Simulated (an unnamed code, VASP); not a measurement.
LiCl in VASP and in the unnamed code

```
Li Cl
1.0
     5.95768    0.00000    0.00000
     0.00000    5.95768    0.00000
     0.00000    0.00000    3.25238
Li Cl
4 4
Direct
  0.66924 0.66924 0.50000
  0.16924 0.83076 0.25000
  0.33076 0.33076 0.00000
  0.83076 0.16924 0.75000
  0.83076 0.83076 0.00000
  0.33076 0.66924 0.75000
  0.16924 0.16924 0.50000
  0.66924 0.33076 0.25000
```

Alike in both runs: task relaxation of cell and atoms; functional PBE; k mesh 4 × 4 × 6; occupations gaussian, width 0.1 eV; no spin polarisation.

|  | VASP | unnamed code |
| --- | --- | --- |
| version | VASP 6.6.1 | unnamed code |
| potentials or method | VASP PAW PBE potentials, release 64 (Li_sv, Cl), cutoff 600 eV | scalar-relativistic, plane waves, PAW |
| valence electrons in the cell | 40 | 40 |

```csv
,VASP,unnamed code,unnamed code less VASP
"gap on the k mesh at the Fermi level, each at its own relaxed structure (eV)",5.70,5.67,-0.032
relaxed volume (Å³/atom),20.50,20.70,+0.203
relaxed length of the cell vector where the two differ most in proportion (Å),3.589,3.603,+0.0141
```

Noted on VASP's run: the cutoff is under 1.25 times that of the potentials, so the pressure is a little rough; the volume moved by over 15 %.

Run times:

- unnamed code: 46 s of wall time on 1 thread of an Arm Neoverse V2, started by `dft run input.yaml --threads 1 --pin off --max-ram 2560MiB --backend cpu --events-out ev --progress --plain --runs-dir out`.

Each run was timed once on a shared host, so it is rough. The unnamed code's time covers its whole relaxation, of 6 steps. The unnamed code was a development build.
